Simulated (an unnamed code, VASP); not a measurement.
## ZrSnTe4: VASP beside the unnamed code

File INCAR:

```
PREC = Accurate ; ENCUT = 600
EDIFF = 1E-7 ; ISMEAR = 0
SIGMA = 0.1 ; LREAL = F
LASPH = T ; NELM = 60
ALGO = Normal ; ISIF = 3
LWAVE = F ; LCHARG = F
GGA = PE ; IBRION = 2
NSW = 100 ; EDIFFG = -0.01
```

KPOINTS

```
regular mesh
0
Gamma
  8 8 8
```

The input POSCAR:

```
ZrSnTe4
1.0
    0.0000000000      4.4002995000      4.4002995000
    4.4002995000      0.0000000000      4.4002995000
    4.4002995000      4.4002995000      0.0000000000
Zr Sn Te
1 1 4
Direct
    0.2500000000      0.2500000000      0.2500000000
    0.0000000000      0.0000000000      0.0000000000
    0.6253180000      0.6253180000      0.6253180000
    0.6253180000      0.6253180000      0.1240460000
    0.6253180000      0.1240460000      0.6253180000
    0.1240460000      0.6253180000      0.6253180000
```

Input for the unnamed code:

```yaml
crystal:
  lattice:
    - [0.0, 4.4002995, 4.4002995]
    - [4.4002995, 0.0, 4.4002995]
    - [4.4002995, 4.4002995, 0.0]
  atoms:
    - { symbol: Zr, position: [0.25, 0.25, 0.25] }
    - { symbol: Sn, position: [0.0, 0.0, 0.0] }
    - { symbol: Te, position: [0.625318, 0.625318, 0.625318] }
    - { symbol: Te, position: [0.625318, 0.625318, 0.124046] }
    - { symbol: Te, position: [0.625318, 0.124046, 0.625318] }
    - { symbol: Te, position: [0.124046, 0.625318, 0.625318] }
basis:
  ecutwfc: 420
kpoints:
  mp_grid: { grid: [8, 8, 8] }
hamiltonian:
  xc: pbe
scf:
  occupations: { method: gaussian, width: 0.1 }
output:
  forces: true
  stress: true
  eigenvalues: true
relax:
  adjacent_minimum: "off"
  f_tol: 0.01
  max_steps: 80
  cell: { stress_tol: 0.05 }
```

Change from the starting cell: species swapped into the YbCdCu4 type (F-43m, No. 216).

Alike in both runs: task relaxation of cell and atoms; functional PBE; k mesh 8 × 8 × 8; occupations gaussian, width 0.1 eV; no spin polarisation.

|  | VASP | unnamed code |
| --- | --- | --- |
| version | VASP 6.6.1 | unnamed code |
| potentials or method | VASP PAW PBE potentials, release 64 (Zr_sv, Sn_d, Te) | scalar-relativistic, plane waves, PAW |
| plane-wave cutoff (eV) | 600 | 420 |
| valence electrons in the cell | 50 | 90 |

VASP gave:

* gap on the k mesh at the Fermi level, each at its own relaxed structure (eV): none
* relaxed volume (Å³/atom): 28.87
* relaxed length of the cell vector where the two differ most in proportion (Å): 6.257

Problem. What did the unnamed code give for the same quantities?

Solution. gap on the k mesh at the Fermi level, each at its own relaxed structure (eV): none; relaxed volume (Å³/atom): 28.89; relaxed length of the cell vector where the two differ most in proportion (Å): 6.259.

A gap of «none» marks a metal or a gap that the smearing closes. VASP's potentials hold 50 valence electrons a cell and the unnamed code's 90, so a difference there can come from the potentials and not from the codes.

Neither program's run includes spin-orbit coupling.

Time and hardware:

- unnamed code: 212 s of wall time on 1 thread of an Intel Xeon at 2.5 GHz (Skylake/Cascade Lake), started by `dft run input.yaml --threads 1 --pin off --max-ram 2560MiB --backend cpu --events-out ev --progress --plain --runs-dir out`.

Each time is that of a single run on a host shared with other jobs, which can slow it. The unnamed code's time covers its whole relaxation, of 5 steps. The unnamed code was a development build.
